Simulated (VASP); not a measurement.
# TaO4 (Immm) in VASP: single point with PBE

Aim: the single point of TaO4 with PBE.

Everything below comes from runs of VASP 6.6.1. Logs are shortened: lines on timing, memory, paths and dates and some standing lists are left out, and cuts for length are marked.

## Step 1: The cell of the first run

Symmetry: Immm, No. 71, orthorhombic system. The conventional cell has a = 3.901 Å, b = 5.248 Å, c = 5.259 Å, α = 90.00°, β = 90.00°, γ = 90.00°. Ta (site symmetry mmm) has 12 O at 1.98 to 2.61 Å within 2.7 Å. Within 2.8 Å of O (site symmetry m) lie 6 O at 1.97 to 2.80 Å and 3 Ta at 1.98 to 2.61 Å.

The cell was generated, and may not be a known phase.

## Step 2: Single point, PBE

File INCAR:

```
SYSTEM = TaO4
ALGO = Normal
EDIFF = 1E-6
ENCUT = 600
GGA = PE
GGA_COMPAT = .FALSE.
ISIF = 2
ISMEAR = 0
LASPH = .TRUE.
LCHARG = .TRUE.
LELF = .TRUE.
LREAL = .FALSE.
LVHAR = .TRUE.
LWAVE = .FALSE.
NBANDS = 26
NELM = 120
PREC = Accurate
SIGMA = 0.2
```

File KPOINTS:

```
k-points
0
G
  5 5 5
  0 0 0
```

File POSCAR:

```
TaO4
1.0
   -1.9506462710      2.6239271831      2.6293827426
    1.9506462710     -2.6239271831      2.6293827426
    1.9506462710      2.6239271831     -2.6293827426
Ta O
1 4
Direct
    0.0000000000      0.5000000000      0.5000000000
    0.4679116696      0.2339552066      0.2339564630
    0.0000012564      0.7660447934      0.2339564630
    0.9999987436      0.2339552066      0.7660435370
    0.5320883304      0.7660447934      0.7660435370
```

Potentials or basis: VASP PAW PBE potentials, release 64 (Ta_pv, O).

Launch:

```
> cat potpaw_PBE.64/Ta_pv/POTCAR potpaw_PBE.64/O/POTCAR > POTCAR
> mpirun -np 1 vasp_std > vasp.out
```

OUTCAR:

```text
SYSTEM = TaO4
   EDIFF = 1E-6
   ENCUT = 600
   GGA = PE
   ISIF = 2
   ISMEAR = 0
   LASPH = .TRUE.
   LREAL = .FALSE.
   NELM = 120
   PREC = Accurate

 ion  position               nearest neighbor table
   1  0.000  0.500  0.500-   5 1.98   2 1.98   4 1.98   3 1.98   2 2.61   2 2.61   4 2.61   5 2.61
                             4 2.61   3 2.61   5 2.61   3 2.61
   2  0.468  0.234  0.234-   5 1.97   5 1.97   1 1.98   1 2.61   1 2.61
   3  0.000  0.766  0.234-   4 1.97   4 1.97   1 1.98   1 2.61   1 2.61
   4  1.000  0.234  0.766-   3 1.97   3 1.97   1 1.98   1 2.61   1 2.61
   5  0.532  0.766  0.766-   2 1.97   2 1.97   1 1.98   1 2.61   1 2.61

  LATTYP: Found a body centered orthorhombic cell.
 ALAT       =     3.9012925420
 B/A-ratio  =     1.3451578700
 C/A-ratio  =     1.3479546659

  Lattice vectors:

 A1 = (  -1.9506462710,   2.6239271831,   2.6293827426)
 A2 = (   1.9506462710,  -2.6239271831,   2.6293827426)
 A3 = (   1.9506462710,   2.6239271831,  -2.6293827426)

Analysis of symmetry for initial positions (statically):
=====================================================================
 Subroutine PRICEL returns:
 Original cell was already a primitive cell.

 Routine SETGRP: Setting up the symmetry group for a
 body centered orthorhombic supercell.

 Subroutine GETGRP returns: Found  8 space group operations
 (whereof  8 operations were pure point group operations)
 out of a pool of  8 trial point group operations.

The static configuration has the point symmetry D_2h.

Analysis of symmetry for dynamics (positions and initial velocities):
=====================================================================
 Subroutine PRICEL returns:
 Original cell was already a primitive cell.

 Routine SETGRP: Setting up the symmetry group for a
 body centered orthorhombic supercell.

 Subroutine GETGRP returns: Found  8 space group operations
 (whereof  8 operations were pure point group operations)
 out of a pool of  8 trial point group operations.

The dynamic configuration has the point symmetry D_2h.

 Subroutine INISYM returns: Found  8 space group operations
 (whereof  8 operations are pure point group operations),
 and found     1 'primitive' translations

----------------------------------------------------------------------------------------

                                     Primitive cell

  volume of cell :      53.8324

  direct lattice vectors                    reciprocal lattice vectors
    -1.950646271  2.623927183  2.629382743     0.000000000  0.190554068  0.190158698
     1.950646271 -2.623927183  2.629382743     0.256325305  0.000000000  0.190158698
     1.950646271  2.623927183 -2.629382743     0.256325305  0.190554068  0.000000000

  length of vectors
     4.195672573  4.195672573  4.195672573     0.269204724  0.319159823  0.319395546

  position of ions in fractional coordinates (direct lattice)
     0.000000000  0.500000000  0.500000000
     0.467911670  0.233955207  0.233956463
     0.000001256  0.766044793  0.233956463
     0.999998744  0.233955207  0.766043537
     0.532088330  0.766044793  0.766043537

  ion indices of the primitive-cell ions
   primitive index   ion index
                 1           1
                 2           2
                 3           3
                 4           4
                 5           5

----------------------------------------------------------------------------------------

 KPOINTS: k-points

Automatic generation of k-mesh.
 Grid dimensions read from file:
 generate k-points for:    5    5    5

 Generating k-lattice:

  Cartesian coordinates                     Fractional coordinates (reciprocal lattice)
     0.000000000  0.038110814  0.038031740     0.200000000  0.000000000  0.000000000
     0.051265061  0.000000000  0.038031740     0.000000000  0.200000000  0.000000000
     0.051265061  0.038110814  0.000000000     0.000000000  0.000000000  0.200000000

  Length of vectors
     0.053840945  0.063831965  0.063879109

  Shift w.r.t. Gamma in fractional coordinates (k-lattice)
     0.000000000  0.000000000  0.000000000

 Subroutine IBZKPT returns following result:
 ===========================================

 Found     27 irreducible k-points:

 Following reciprocal coordinates:
            Coordinates               Weight
  0.000000  0.000000  0.000000      1.000000
  0.200000  0.000000 -0.000000      4.000000
  0.400000  0.000000 -0.000000      4.000000
 -0.000000  0.200000  0.000000      4.000000
  0.200000  0.200000 -0.000000      8.000000
  0.400000  0.200000 -0.000000      8.000000
[... 16 lines left out ...]
 -0.400000 -0.200000  0.200000      4.000000
 -0.200000 -0.200000  0.200000      2.000000
 [... further k-points ...]
   k-points           NKPTS =     27   k-points in BZ     NKDIM =     27   number of bands    NBANDS=     26
   number of dos      NEDOS =    301   number of ions     NIONS =      5
   total plane-waves  NPLWV =  46656
   dimension x,y,z NGX =    36 NGY =   36 NGZ =   36
   dimension x,y,z NGXF=    72 NGYF=   72 NGZF=   72
   ions per type =               1   4
   NGX,Y,Z   is equivalent  to a cutoff of  14.26, 14.26, 14.26 a.u.
   NGXF,Y,Z  is equivalent  to a cutoff of  28.53, 28.53, 28.53 a.u.
 SYSTEM =  TaO4
   PREC   = accura    normal or accurate (medium, high low for compatibility)
   ISTART =      0    job   : 0-new  1-cont  2-samecut
   ICHARG =      2    charge: 1-file 2-atom 10-const
   ISPIN  =      1    spin polarized calculation?
   LNONCOLLINEAR =      F non collinear calculations
   LSORBIT =      F    spin-orbit coupling
   LASPH  =      T    aspherical Exc in radial PAW
   ENCUT  =  600.0 eV  44.10 Ry    6.64 a.u.   8.38  8.38  8.38*2*pi/ulx,y,z
   NELM   =    120;   NELMIN=  2; NELMDL= -5     # of ELM steps
   EDIFF  = 0.1E-05   stopping-criterion for ELM
   LREAL  =      F    real-space projection
   EDIFFG = 0.1E-04   stopping-criterion for IOM
   NSW    =      0    number of steps for IOM
   IBRION =     -1    ionic relax: 0-MD 1-quasi-New 2-CG
   NFREE  =      0    steps in history (QN), initial steepest desc. (CG)
   ISIF   =      2    stress and relaxation
   ISYM   =      2    0-nonsym 1-usesym 2-fastsym
   POTIM  = 0.5000    time-step for ionic-motion
   TEBEG  =    0.0;   TEEND  =   0.0 temperature during run
   PSTRESS=    0.0 pullay stress
   NELECT =      35.0000    total number of electrons
   NUPDOWN=      -1.0000    fix difference up-down
   EMIN   =  10.00;   EMAX   =-10.00  energy-range for DOS
   EFERMI =   0.00;   METHOD = LEGACY
   ISMEAR =     0;   SIGMA  =   0.20  broadening in eV -4-tet -1-fermi 0-gaus
   EFERMI_NEDOS =   21; number of points for ismear=-14 and -15
   IALGO  =     38    algorithm
   IMIX   =      4    mixing-type and parameters
     AMIX     =   0.40;   BMIX     =  1.00
     AMIX_MAG =   1.60;   BMIX_MAG =  1.00
  volume/ion in A,a.u.               =      10.77        72.66
  Fermi-wavevector in a.u.,A,eV,Ry     =   1.418239  2.680083 27.366791  2.011402
  Thomas-Fermi vector in A             =   2.539385
   LORBIT       =      0    0 simple, 1 ext, 2 COOP (PROOUT), +10 PAW based schemes
   GGA     = PE    functional components
   LHFCALC =     F    Hartree Fock is set to
   AEXX    =    0.0000 exact exchange contribution
   IVDW    =     0    specifies the selected vdW correction
   LEPSILON=     F    determine dielectric tensor
   LRPA    =     F    only Hartree local field effects (RPA)
 non-spin polarized calculation
 Gauss-broadening in eV      SIGMA  =   0.20
  energy-cutoff  :      600.00
  volume of cell :       53.83
 maximum number of plane-waves:      1816
 NGX is ok and might be reduce to    36

 number of electron      34.9999999 magnetization

 Free energy of the ion-electron system (eV)
  ---------------------------------------------------
  ext. energy  EPLUGINS =         0.00000000
  ---------------------------------------------------
  free energy    TOTEN  =       -35.55744302 eV

  energy without entropy =      -35.51268203  energy(sigma->0) =      -35.53506252

 E-fermi :   2.8465     XC(G=0): -11.2256

 val. band max:        2.8195356401   @ k =  -0.2000  -0.4000   0.2000
 cond. band min:       2.8499189811   @ k =  -0.2000   0.2000   0.2000
 fundamental gap:      0.0303833411
 Fermi energy:         2.8465323015

 k-point     1 :       0.0000    0.0000    0.0000
  band No.  band energies     occupation
      1     -33.2052      2.00000
      2     -32.8952      2.00000
      3     -32.8947      2.00000
      4     -17.2936      2.00000
      5     -16.0977      2.00000
      6     -12.3869      2.00000
[... 18 lines left out ...]
     25      11.5086      0.00000
     26      13.9879      0.00000

 k-point     2 :       0.2000    0.0000   -0.0000
  band No.  band energies     occupation
      1     -33.2076      2.00000
      2     -32.9165      2.00000
      3     -32.8943      2.00000
      4     -17.0717      2.00000
      5     -16.0638      2.00000
      6     -12.5707      2.00000
[... 18 lines left out ...]
     25      11.8055      0.00000
     26      14.5686      0.00000

 k-point     3 :       0.4000    0.0000   -0.0000
  band No.  band energies     occupation
      1     -33.2114      2.00000
      2     -32.9511      2.00000
      3     -32.8934      2.00000
      4     -16.7525      2.00000
      5     -15.8898      2.00000
      6     -12.9363      2.00000
[... 18 lines left out ...]
     25      13.5822      0.00000
     26      14.9375      0.00000

 k-point     4 :      -0.0000    0.2000    0.0000
  band No.  band energies     occupation
      1     -33.2181      2.00000
      2     -32.9038      2.00000
      3     -32.9035      2.00000
      4     -16.9040      2.00000
      5     -15.8546      2.00000
      6     -13.0538      2.00000
[... 18 lines left out ...]
     25      11.5561      0.00000
     26      14.0532      0.00000

 k-point     5 :       0.2000    0.2000   -0.0000
  band No.  band energies     occupation
      1     -33.2213      2.00000
      2     -32.9316      2.00000
      3     -32.9029      2.00000
      4     -16.5577      2.00000
      5     -15.7828      2.00000
      6     -13.3516      2.00000
[... 18 lines left out ...]
     25      13.0103      0.00000
     26      14.9481      0.00000

 k-point     6 :       0.4000    0.2000   -0.0000
  band No.  band energies     occupation
      1     -33.2229      2.00000
      2     -32.9491      2.00000
      3     -32.9024      2.00000
      4     -16.3874      2.00000
      5     -15.6191      2.00000
      6     -13.5835      2.00000
[... 427 lines left out ...]
 k-point    21 :       0.2000   -0.2000    0.2000
  band No.  band energies     occupation
      1     -33.2099      2.00000
      2     -32.9166      2.00000
      3     -32.9150      2.00000
      4     -16.8261      2.00000
      5     -16.0375      2.00000
      6     -12.8243      2.00000
[... 18 lines left out ...]
     25      12.3449      0.00000
     26      14.9248      0.00000

 k-point    22 :       0.4000   -0.2000    0.2000
  band No.  band energies     occupation
      1     -33.2137      2.00000
      2     -32.9502      2.00000
      3     -32.9146      2.00000
      4     -16.4687      2.00000
      5     -15.8758      2.00000
      6     -13.1537      2.00000
[... 18 lines left out ...]
     25      13.9096      0.00000
     26      14.9874      0.00000

 k-point    23 :      -0.4000   -0.2000    0.2000
  band No.  band energies     occupation
      1     -33.2137      2.00000
      2     -32.9502      2.00000
      3     -32.9146      2.00000
      4     -16.4707      2.00000
      5     -15.8732      2.00000
      6     -13.1549      2.00000
[... 18 lines left out ...]
     25      13.9117      0.00000
     26      14.9766      0.00000

 k-point    24 :      -0.2000   -0.2000    0.2000
  band No.  band energies     occupation
      1     -33.2099      2.00000
      2     -32.9161      2.00000
      3     -32.9155      2.00000
      4     -16.8284      2.00000
      5     -16.0343      2.00000
      6     -12.8285      2.00000
[... 18 lines left out ...]
     25      12.3413      0.00000
     26      15.0374      0.00000

 [... further k-points ...]

------------------------ aborting loop because EDIFF is reached ----------------------------------------

  FORCE on cell =-STRESS in cart. coord.  units (eV):
  Direction    XX          YY          ZZ          XY          YZ          ZX
  --------------------------------------------------------------------------------------
  -------------------------------------------------------------------------------------
  Total       -0.1716677      0.2593812      0.1470572      0.0000000      0.0000000      0.0000000
  in kB       -5.1092244      7.7197801      4.3767602      0.0000000      0.0000000      0.0000000
  external PRESSURE =       2.3291053 kB  Pullay stress =       0.0000000 kB

 VOLUME and BASIS-vectors are now :
 -----------------------------------------------------------------------------
  energy-cutoff  :      600.00
  volume of cell :       53.83
      direct lattice vectors                 reciprocal lattice vectors
    -1.950646271  2.623927183  2.629382743     0.000000000  0.190554068  0.190158698
     1.950646271 -2.623927183  2.629382743     0.256325305  0.000000000  0.190158698
     1.950646271  2.623927183 -2.629382743     0.256325305  0.190554068  0.000000000

 POSITION                                       TOTAL-FORCE (eV/Angst)
 -----------------------------------------------------------------------------------
      1.95065      0.00000      0.00000         0.000000      0.000000      0.000000
     -0.00000      1.22777      1.23032         0.000000     -0.068000     -0.069368
      1.95065     -1.39616      1.39907         0.000000     -0.068000      0.069368
      0.00000      4.02008      1.23032        -0.000000      0.068000     -0.069368
      1.95065      1.39616      1.39907        -0.000000      0.068000      0.069368
 -----------------------------------------------------------------------------------
    total drift:                               -0.000000     -0.000000      0.000000

  FREE ENERGIE OF THE ION-ELECTRON SYSTEM (eV)
  ---------------------------------------------------
  free  energy   TOTEN  =       -35.5574430188 eV

  energy  without entropy=      -35.5126820268  energy(sigma->0) =      -35.53506252
```

Run time: 39 s. Hardware: 1 thread of Intel Xeon (Emerald Rapids), shared host; peak memory 0.22 GiB.

What came out:

* Free energy: -35.5574 eV
* Pressure: 0.2 GPa
* Largest force: 0.097 eV/Å
* Band gap on the k mesh: zero (an odd number of electrons rules out a gap without spin polarisation)

Forces on the atoms (eV/Å):
```
Ta   0.000  0.000  0.000
O    0.000 -0.068 -0.069
O    0.000 -0.068  0.069
O    0.000  0.068 -0.069
O    0.000  0.068  0.069
```

Caveat: the k points lie up to 0.40 Å⁻¹ apart, too coarse for converged energies and pressures of a metal; spin-orbit coupling is left out, which moves the levels of the heavy elements; an odd number of electrons without spin polarisation forces a metal; a magnetic or distorted state may lie lower.

The gap in the log of VASP goes by the Fermi energy; the results here count the filled bands.